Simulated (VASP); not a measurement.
# CdS: single point with PBE

Crystal: CdS.

```xyz
8
Lattice="-3.6253 2.0962 -0.0126 -3.6294 -2.1030 -0.0097 -0.0740 -0.0094 13.6884" Properties=species:S:1:pos:R:3 pbc="T T T"
Cd   -5.6856   -0.0088    4.5945
Cd   -5.7386   -0.0245   11.4353
Cd   -0.8225    0.0201    1.1863
Cd   -0.8697   -0.0189    8.0294
S    -0.8544   -0.0057    5.4626
S    -0.9063   -0.0203   12.3061
S    -5.6587    0.0154    2.0267
S    -5.7048   -0.0187    8.8672
```

```yaml
Program: VASP 6.6.1
Task: single point
Functional: PBE
Potentials_or_basis: VASP PAW PBE potentials, release 64 (Cd, S)
Cutoff: 520 eV
k_mesh: 4 × 4 × 1
Occupations: gaussian, width 0.1 eV
Spin: no spin polarisation
Dipole_correction: no
Further_INCAR_settings: ALGO = Normal; EDIFF = 1e-06; NBANDS = 46
```

- Pressure: 0.3 GPa
- Largest force: 0.017 eV/Å
- Band gap on the k mesh: 1.09 eV

Forces in eV/Å, atoms in the order of the input:
```
Cd   0.002  0.002  0.005
Cd   0.006  0.004  0.012
Cd   0.001 -0.012  0.006
Cd   0.008  0.012  0.009
S   -0.001  0.000 -0.012
S    0.005  0.005 -0.009
S   -0.010 -0.003 -0.012
S   -0.011 -0.006  0.000
```

Stress tensor (GPa, compression positive):
```
 0.37 -0.02  0.03
-0.02  0.33  0.02
 0.03  0.02  0.14
```

Levels at points of the mesh, in eV from the valence-band top:
```csv
k point,band 32,band 33,band 34,band 35,band 36,band 37,band 38,band 39,band 40,band 41
"(0.00, 0.00, 0.00)",-0.36,-0.36,-0.05,-0.01,0.00,1.09,2.74,2.75,2.75,6.12
"(0.50, 0.00, 0.00)",-1.25,-1.24,-1.23,-1.20,-0.69,3.43,3.43,3.60,3.87,5.09
"(0.00, 0.50, 0.00)",-1.24,-1.23,-1.23,-1.21,-0.68,3.41,3.43,3.62,3.89,5.13
"(0.50, 0.50, 0.00)",-1.25,-1.25,-1.24,-1.19,-0.70,3.42,3.44,3.58,3.86,5.06
```

Run time: 110 s on 1 thread of Intel(R) Xeon(R) Platinum 8259CL CPU @ 2.50GHz (Skylake/Cascade Lake) (shared host), peak memory 0.34 GiB.

Caveat: the k points lie up to 0.46 Å⁻¹ apart.
